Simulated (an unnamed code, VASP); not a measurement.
## Li: VASP beside the unnamed code

The input INCAR:

```
SYSTEM = Li
ALGO = Fast
EDIFF = 1E-6
EDIFFG = -0.01
ENCUT = 600
GGA = PE
IBRION = 2
ISIF = 3
ISMEAR = 0
LASPH = .TRUE.
LCHARG = .FALSE.
LREAL = .FALSE.
LWAVE = .FALSE.
NELM = 100
NSW = 100
PREC = Accurate
SIGMA = 0.1
```

KPOINTS

```
k-points
0
G
  12 12 10
  0 0 0
```

The input POSCAR:

```
Li
1.0
    4.7783103338      0.0000000000      0.0000000000
   -2.3891551669      4.1381381363      0.0000000000
    0.0000000000      0.0000000000      5.8027903289
Li
2
Direct
    0.3333333333      0.6666666667      0.0000000000
    0.6666666667      0.3333333333      0.0000000000
```

Input for the unnamed code:

```yaml
crystal:
  lattice:
    - [4.7783103338, 0.0, 0.0]
    - [-2.3891551669, 4.1381381363, 0.0]
    - [0.0, 0.0, 5.8027903289]
  atoms:
    - { symbol: Li, position: [0.3333333333, 0.6666666667, 0.0] }
    - { symbol: Li, position: [0.6666666667, 0.3333333333, 0.0] }
basis:
  ecutwfc: 420
kpoints:
  mp_grid: { grid: [12, 12, 10] }
hamiltonian:
  xc: pbe
scf:
  occupations: { method: gaussian, width: 0.1 }
output:
  forces: true
  stress: true
  eigenvalues: true
relax:
  adjacent_minimum: "off"
  f_tol: 0.01
  max_steps: 80
  cell: { stress_tol: 0.05 }
```

Alike in both runs: task relaxation of cell and atoms; functional PBE; k mesh 12 × 12 × 10; occupations gaussian, width 0.1 eV; no spin polarisation.

```csv
,VASP,unnamed code
version,VASP 6.6.1,unnamed code
potentials or method,"VASP PAW PBE potentials, release 64 (Li_sv), cutoff 600 eV","scalar-relativistic, plane waves, PAW"
valence electrons in the cell,6,6
```

```csv
,VASP,unnamed code,unnamed code less VASP
"gap on the k mesh at the Fermi level, each at its own relaxed structure (eV)",none,none,-
relaxed volume (Å³/atom),27.43,27.75,+0.322
relaxed length of the cell vector where the two differ most in proportion (Å),4.709,4.734,+0.0256
```

A gap of «none» marks a metal or a gap that the smearing closes.

Noted on VASP's run: the cutoff is under 1.25 times that of the potentials, so the pressure is a little rough; the volume moved by over 15 %.

Time and hardware:

- unnamed code: 81 s of wall time on 1 thread of an Arm Neoverse V2, started by `dft run input.yaml --threads 1 --pin off --max-ram 2560MiB --backend cpu --events-out ev --progress --plain --runs-dir out`.

Each run was timed once on a shared host, so it is rough. The unnamed code's time covers its whole relaxation, of 17 steps. The unnamed code was a development build.
